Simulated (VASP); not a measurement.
# PtSe2 in VASP: single point with PBE+D3(BJ)

Aim: the single point of PtSe2 with PBE+D3(BJ).

All numbers are computed with VASP 6.6.1; they aren't measurements. Logs are shortened: lines on timing, memory, paths and dates and some standing lists are left out, and cuts for length are marked.

## 1. The cell of the first run

The cell holds a sheet with vacuum, 3 atoms: a = 3.707 Å, b = 3.707 Å, c = 29.040 Å, α = 90.00°, β = 90.00°, γ = 120.00°.

## 2. Single point, PBE+D3(BJ)

File INCAR:

```
SYSTEM = PtSe2
ALGO = Normal
DIPOL = 0.5 0.5 0.286
EDIFF = 1E-6
ENCUT = 400
GGA = PE
GGA_COMPAT = .FALSE.
IDIPOL = 3
ISIF = 2
ISMEAR = 0
IVDW = 12
LASPH = .TRUE.
LCHARG = .TRUE.
LDIPOL = .TRUE.
LELF = .TRUE.
LREAL = .FALSE.
LVACPOTAV = .TRUE.
LVHAR = .TRUE.
LWAVE = .FALSE.
NBANDS = 18
NELM = 120
NELMDL = -8
PREC = Accurate
SIGMA = 0.03
```

File KPOINTS:

```
k-points
0
G
  12 12 1
  0 0 0
```

File POSCAR:

```
PtSe2
1.0
    3.7069206281      0.0000000000      0.0000000000
   -1.8534603140      3.2102874337      0.0000000000
    0.0000000000      0.0000000000     29.0400000030
Se Pt
2 1
Direct
    0.3333333333      0.6666666667      0.2405458495
    0.6666666667      0.3333333333      0.3317682000
    0.0000000000      0.0000000000      0.2861570248
```

Potentials or basis: VASP PAW PBE potentials, release 64 (Se, Pt).

Launch:

```console
cat potpaw_PBE.64/Se/POTCAR potpaw_PBE.64/Pt/POTCAR > POTCAR
mpirun -np 1 vasp_std > vasp.out
```

OUTCAR:

```text
SYSTEM = PtSe2
   EDIFF = 1E-6
   ENCUT = 400
   GGA = PE
   ISIF = 2
   ISMEAR = 0
   IVDW = 12
   LASPH = .TRUE.
   LREAL = .FALSE.
   NELM = 120
   NELMDL = -8
   PREC = Accurate
 IVDW          = 12

 ion  position               nearest neighbor table
   1  0.333  0.667  0.241-   3 2.52   3 2.52   3 2.52
   2  0.667  0.333  0.332-   3 2.52   3 2.52   3 2.52
   3  0.000  0.000  0.286-   2 2.52   2 2.52   2 2.52   1 2.52   1 2.52   1 2.52

  LATTYP: Found a hexagonal cell.
 ALAT       =     3.7069206281
 C/A-ratio  =     7.8339956305

  Lattice vectors:

 A1 = (   3.7069206281,   0.0000000000,   0.0000000000)
 A2 = (  -1.8534603140,   3.2102874337,   0.0000000000)
 A3 = (   0.0000000000,   0.0000000000,  29.0400000030)

Analysis of symmetry for initial positions (statically):
=====================================================================
 Subroutine PRICEL returns:
 Original cell was already a primitive cell.

 Routine SETGRP: Setting up the symmetry group for a
 hexagonal supercell.

 Subroutine GETGRP returns: Found 12 space group operations
 (whereof  6 operations were pure point group operations)
 out of a pool of 24 trial point group operations.

The static configuration has the point symmetry C_3v.
 The point group associated with its full space group is D_3d.

Analysis of symmetry for dynamics (positions and initial velocities):
=====================================================================
 Subroutine PRICEL returns:
 Original cell was already a primitive cell.

 Routine SETGRP: Setting up the symmetry group for a
 hexagonal supercell.

 Subroutine GETGRP returns: Found 12 space group operations
 (whereof  6 operations were pure point group operations)
 out of a pool of 24 trial point group operations.

The dynamic configuration has the point symmetry C_3v.
 The point group associated with its full space group is D_3d.

 Subroutine INISYM returns: Found 12 space group operations
 (whereof  6 operations are pure point group operations),
 and found     1 'primitive' translations

----------------------------------------------------------------------------------------

                                     Primitive cell

  volume of cell :     345.5842

  direct lattice vectors                    reciprocal lattice vectors
     3.706920628  0.000000000  0.000000000     0.269765690  0.155749294  0.000000000
    -1.853460314  3.210287434  0.000000000     0.000000000  0.311498587  0.000000000
     0.000000000  0.000000000 29.040000003     0.000000000  0.000000000  0.034435262

  length of vectors
     3.706920628  3.706920628 29.040000003     0.311498587  0.311498587  0.034435262

  position of ions in fractional coordinates (direct lattice)
     0.333333333  0.666666667  0.240545850
     0.666666667  0.333333333  0.331768200
     0.000000000  0.000000000  0.286157025

  ion indices of the primitive-cell ions
   primitive index   ion index
                 1           1
                 2           2
                 3           3

----------------------------------------------------------------------------------------

 KPOINTS: k-points

Automatic generation of k-mesh.
 Grid dimensions read from file:
 generate k-points for:   12   12    1

 Generating k-lattice:

  Cartesian coordinates                     Fractional coordinates (reciprocal lattice)
     0.022480474  0.012979108  0.000000000     0.083333333  0.000000000  0.000000000
     0.000000000  0.025958216  0.000000000     0.000000000  0.083333333  0.000000000
     0.000000000  0.000000000  0.034435262     0.000000000  0.000000000  1.000000000

  Length of vectors
     0.025958216  0.025958216  0.034435262

  Shift w.r.t. Gamma in fractional coordinates (k-lattice)
     0.000000000  0.000000000  0.000000000

 Subroutine IBZKPT returns following result:
 ===========================================

 Found     19 irreducible k-points:

 Following reciprocal coordinates:
            Coordinates               Weight
  0.000000  0.000000  0.000000      1.000000
  0.083333  0.000000  0.000000      6.000000
  0.166667  0.000000  0.000000      6.000000
  0.250000  0.000000  0.000000      6.000000
  0.333333  0.000000  0.000000      6.000000
  0.416667 -0.000000  0.000000      6.000000
[... 11 lines left out ...]
  0.333333  0.250000  0.000000     12.000000
  0.333333  0.333333  0.000000      2.000000
   k-points           NKPTS =     19   k-points in BZ     NKDIM =     19   number of bands    NBANDS=     18
   number of dos      NEDOS =    301   number of ions     NIONS =      3
   total plane-waves  NPLWV = 110592
   dimension x,y,z NGX =    24 NGY =   24 NGZ =  192
   dimension x,y,z NGXF=    48 NGYF=   48 NGZF=  384
   ions per type =               2   1
   NGX,Y,Z   is equivalent  to a cutoff of  10.76, 10.76, 10.99 a.u.
   NGXF,Y,Z  is equivalent  to a cutoff of  21.53, 21.53, 21.98 a.u.
 SYSTEM =  PtSe2
   PREC   = accura    normal or accurate (medium, high low for compatibility)
   ISTART =      0    job   : 0-new  1-cont  2-samecut
   ICHARG =      2    charge: 1-file 2-atom 10-const
   ISPIN  =      1    spin polarized calculation?
   LNONCOLLINEAR =      F non collinear calculations
   LSORBIT =      F    spin-orbit coupling
   LASPH  =      T    aspherical Exc in radial PAW
   ENCUT  =  400.0 eV  29.40 Ry    5.42 a.u.   6.05  6.05 47.36*2*pi/ulx,y,z
   NELM   =    120;   NELMIN=  2; NELMDL= -8     # of ELM steps
   EDIFF  = 0.1E-05   stopping-criterion for ELM
   LREAL  =      F    real-space projection
   EDIFFG = 0.1E-04   stopping-criterion for IOM
   NSW    =      0    number of steps for IOM
   IBRION =     -1    ionic relax: 0-MD 1-quasi-New 2-CG
   NFREE  =      0    steps in history (QN), initial steepest desc. (CG)
   ISIF   =      2    stress and relaxation
   ISYM   =      2    0-nonsym 1-usesym 2-fastsym
   POTIM  = 0.5000    time-step for ionic-motion
   TEBEG  =    0.0;   TEEND  =   0.0 temperature during run
   PSTRESS=    0.0 pullay stress
   NELECT =      22.0000    total number of electrons
   NUPDOWN=      -1.0000    fix difference up-down
   EMIN   =  10.00;   EMAX   =-10.00  energy-range for DOS
   EFERMI =   0.00;   METHOD = LEGACY
   ISMEAR =     0;   SIGMA  =   0.03  broadening in eV -4-tet -1-fermi 0-gaus
   EFERMI_NEDOS =   21; number of points for ismear=-14 and -15
   IALGO  =     38    algorithm
   IMIX   =      4    mixing-type and parameters
     AMIX     =   0.40;   BMIX     =  1.00
     AMIX_MAG =   1.60;   BMIX_MAG =  1.00
  volume/ion in A,a.u.               =     115.19       777.37
  Fermi-wavevector in a.u.,A,eV,Ry     =   0.653679  1.235274  5.813716  0.427296
  Thomas-Fermi vector in A             =   1.723995
   LORBIT       =      0    0 simple, 1 ext, 2 COOP (PROOUT), +10 PAW based schemes
   GGA     = PE    functional components
   LHFCALC =     F    Hartree Fock is set to
   AEXX    =    0.0000 exact exchange contribution
   IVDW    =    12    specifies the selected vdW correction
   LEPSILON=     F    determine dielectric tensor
   LRPA    =     F    only Hartree local field effects (RPA)
 non-spin polarized calculation
 Gauss-broadening in eV      SIGMA  =   0.03
  energy-cutoff  :      400.00
  volume of cell :      345.58
 maximum number of plane-waves:      6378
   NGX = 13   NGY = 13   NGZ = 95

 dipolmoment           0.000000      0.000000     -0.000001 electrons x Angstroem

 number of electron      21.9999999 magnetization

 dipolmoment           0.000000      0.000000      0.000006 electrons x Angstroem

 Free energy of the ion-electron system (eV)
  ---------------------------------------------------
  ext. energy  EPLUGINS =         0.00000000
  ---------------------------------------------------
  free energy    TOTEN  =       -14.28729790 eV

  energy without entropy =      -14.28729790  energy(sigma->0) =      -14.28729790

 E-fermi :  -3.5432     XC(G=0):  -2.3521

 val. band max:       -3.6973601367   @ k =   0.0833   0.0000   0.0000
 cond. band min:      -2.3288468657   @ k =   0.2500   0.0000   0.0000
 fundamental gap:      1.3685132711
 Fermi energy:        -3.5431579932

 k-point     1 :       0.0000    0.0000    0.0000
  band No.  band energies     occupation
      1     -17.7460      2.00000
      2     -15.9813      2.00000
      3      -8.8525      2.00000
      4      -8.7943      2.00000
      5      -8.7943      2.00000
      6      -6.5809      2.00000
[... 10 lines left out ...]
     17       1.9436      0.00000
     18       2.4069      0.00000

 k-point     2 :       0.0833    0.0000    0.0000
  band No.  band energies     occupation
      1     -17.6709      2.00000
      2     -15.9847      2.00000
      3      -8.8138      2.00000
      4      -8.7740      2.00000
      5      -8.7494      2.00000
      6      -6.6854      2.00000
[... 10 lines left out ...]
     17       2.2970      0.00000
     18       2.5418      0.00000

 k-point     3 :       0.1667    0.0000    0.0000
  band No.  band energies     occupation
      1     -17.4551      2.00000
      2     -15.9951      2.00000
      3      -8.8367      2.00000
      4      -8.6311      2.00000
      5      -8.5597      2.00000
      6      -7.0695      2.00000
[... 10 lines left out ...]
     17       2.6194      0.00000
     18       2.7273      0.00000

 k-point     4 :       0.2500    0.0000    0.0000
  band No.  band energies     occupation
      1     -17.1298      2.00000
      2     -16.0128      2.00000
      3      -8.8419      2.00000
      4      -8.4910      2.00000
      5      -8.3131      2.00000
      6      -7.6429      2.00000
[... 10 lines left out ...]
     17       2.9093      0.00000
     18       3.2202      0.00000

 k-point     5 :       0.3333    0.0000    0.0000
  band No.  band energies     occupation
      1     -16.7560      2.00000
      2     -16.0364      2.00000
      3      -9.1024      2.00000
      4      -8.3988      2.00000
      5      -8.3077      2.00000
      6      -7.5994      2.00000
[... 10 lines left out ...]
     17       3.4530      0.00000
     18       3.6722      0.00000

 k-point     6 :       0.4167   -0.0000    0.0000
  band No.  band energies     occupation
      1     -16.4325      2.00000
      2     -16.0645      2.00000
      3      -9.6142      2.00000
      4      -8.3728      2.00000
      5      -8.0315      2.00000
      6      -7.3859      2.00000
[... 10 lines left out ...]
     17       3.9003      0.00000
     18       4.5343      0.00000

 k-point     7 :       0.5000    0.0000    0.0000
  band No.  band energies     occupation
      1     -16.2907      2.00000
      2     -16.0870      2.00000
      3      -9.8328      2.00000
      4      -8.3721      2.00000
      5      -7.6947      2.00000
      6      -7.5151      2.00000
[... 10 lines left out ...]
     17       4.4792      0.00000
     18       4.9966      0.00000

 k-point     8 :       0.0833    0.0833    0.0000
  band No.  band energies     occupation
      1     -17.5253      2.00000
      2     -15.9916      2.00000
      3      -8.8242      2.00000
      4      -8.6804      2.00000
      5      -8.6256      2.00000
      6      -6.8368      2.00000
[... 10 lines left out ...]
     17       2.6240      0.00000
     18       2.8079      0.00000
[... 124 lines left out ...]
     17       3.9276      0.00000
     18       4.0731      0.00000

 k-point    15 :       0.3333    0.1667    0.0000
  band No.  band energies     occupation
      1     -16.3226      2.00000
      2     -16.0657      2.00000
      3      -9.3758      2.00000
      4      -8.5360      2.00000
      5      -7.9141      2.00000
      6      -7.3142      2.00000
[... 10 lines left out ...]
     17       4.4824      0.00000
     18       4.8216      0.00000

 k-point    16 :       0.4167    0.1667    0.0000
  band No.  band energies     occupation
      1     -16.1950      2.00000
      2     -16.0869      2.00000
      3      -9.5543      2.00000
      4      -8.5354      2.00000
      5      -7.7518      2.00000
      6      -7.2960      2.00000
[... 10 lines left out ...]
     17       4.6211      0.00000
     18       4.7994      0.00000

 k-point    17 :       0.2500    0.2500    0.0000
  band No.  band energies     occupation
      1     -16.3322      2.00000
      2     -16.0597      2.00000
      3      -9.1218      2.00000
      4      -8.5540      2.00000
      5      -8.1215      2.00000
      6      -7.4404      2.00000
[... 10 lines left out ...]
     17       4.7284      0.00000
     18       4.7934      0.00000

 k-point    18 :       0.3333    0.2500    0.0000
  band No.  band energies     occupation
      1     -16.1485      2.00000
      2     -16.0769      2.00000
      3      -9.2270      2.00000
      4      -8.5885      2.00000
      5      -8.2127      2.00000
      6      -7.2827      2.00000
[... 10 lines left out ...]
     17       4.9443      0.00000
     18       5.3809      0.00000

 k-point    19 :       0.3333    0.3333    0.0000
  band No.  band energies     occupation
      1     -16.0818      2.00000
      2     -16.0817      2.00000
      3      -8.9849      2.00000
      4      -8.6093      2.00000
      5      -8.6093      2.00000
      6      -7.1772      2.00000
[... 10 lines left out ...]
     17       5.0751      0.00000
     18       5.3093      0.00000

------------------------ aborting loop because EDIFF is reached ----------------------------------------

 Edisp (eV)   -0.89590

 E8    (eV) :    -0.4116

  FORCE on cell =-STRESS in cart. coord.  units (eV):
  Direction    XX          YY          ZZ          XY          YZ          ZX
  --------------------------------------------------------------------------------------
  -------------------------------------------------------------------------------------
  Total      -0.03313    -0.03313    -0.02894    -0.00000     0.00000    -0.00000
  in kB      -0.15361    -0.15361    -0.13419    -0.00000     0.00000    -0.00000
  external pressure =       -0.15 kB  Pullay stress =        0.00 kB

 VOLUME and BASIS-vectors are now :
 -----------------------------------------------------------------------------
  energy-cutoff  :      400.00
  volume of cell :      345.58
      direct lattice vectors                 reciprocal lattice vectors
     3.706920628  0.000000000  0.000000000     0.269765690  0.155749294  0.000000000
    -1.853460314  3.210287434  0.000000000     0.000000000  0.311498587  0.000000000
     0.000000000  0.000000000 29.040000003     0.000000000  0.000000000  0.034435262

 POSITION                                       TOTAL-FORCE (eV/Angst)
 -----------------------------------------------------------------------------------
     -0.00000      2.14019      6.98545        -0.000000      0.000000     -0.000131
      1.85346      1.07010      9.63455         0.000000     -0.000000      0.000131
      0.00000      0.00000      8.31000        -0.000000      0.000000      0.000000
 -----------------------------------------------------------------------------------
    total drift:                               -0.000000     -0.000000      0.000039

  FREE ENERGIE OF THE ION-ELECTRON SYSTEM (eV)
  ---------------------------------------------------
  free  energy   TOTEN  =       -15.1831945006 eV

  energy  without entropy=      -15.1831945006  energy(sigma->0) =      -15.18319450

 vacuum level on the upper side and lower side of the slab         1.953         1.953
```

Run time: 1.9 min. Hardware: 1 thread of Intel Xeon (Emerald Rapids), shared host; peak memory 0.34 GiB.

Results:

* Free energy: -15.1832 eV
* Band gap on the k mesh: 1.37 eV (least direct gap 1.66 eV)
* Dispersion energy per atom: -0.299 eV

Levels at points of the mesh, in eV from the valence-band top:
```csv
k point,band 9,band 10,band 11,band 12,band 13,band 14
"(0.00, 0.00, 0.00)",-0.68,0.00,0.00,2.96,2.96,4.50
"(0.50, 0.00, 0.00)",-1.97,-1.80,-1.47,2.40,2.69,4.66
```

Caveat: spin-orbit coupling is left out, which moves the levels of the heavy elements.
